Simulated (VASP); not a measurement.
Crystal: Au.

```xyz
1
Lattice="0.0000 2.0350 2.0350 2.0350 0.0000 2.0350 2.0350 2.0350 0.0000" Properties=species:S:1:pos:R:3 pbc="T T T"
Au    0.0000    0.0000    0.0000
```

- Program: VASP 6.6.1
- Task: relaxation of cell and atoms
- Functional: r2SCAN
- Potentials or basis: VASP PAW PBE potentials, release 64 (Au)
- Cutoff: 550 eV
- k mesh: 9 × 9 × 9
- Occupations: methfessel-paxton, width 0.1 eV
- Spin: no spin polarisation

At the start: pressure 7.1 GPa; volume 16.85 Å³/atom.

Task: How do energy, volume and symmetry change on relaxing?

Result: Over 4 steps the energy falls by 14.7 meV/atom and the volume is 17.54 Å³/atom (+4.1 %); space group Fm-3m (No. 225, to 0.1 Å) before and after.

The path:
```
step  energy change (eV)  largest force (eV/Å)  pressure (GPa)  volume (Å³)
   1              0.0000                0.0000            7.14        16.85
   2              0.0206                0.0000           -8.64        18.76
   3             -0.0147                0.0000           -0.10        17.56
   4             -0.0147                0.0000            0.03        17.54
```

Final structure:
```xyz
1
Lattice="0.0000 2.0624 2.0624 2.0624 0.0000 2.0624 2.0624 2.0624 0.0000" Properties=species:S:1:pos:R:3 pbc="T T T"
Au    0.0000    0.0000    0.0000
```

Caveat: the PAW data sets were made with another functional, which shifts forces and pressure a little.

Timing: the r2SCAN cell relaxation behind this took 88 s of wall time on one MPI rank of Intel Xeon (Emerald Rapids). Launch command: `mpirun -np 1 vasp_std > vasp.out`. The host was shared with other jobs.
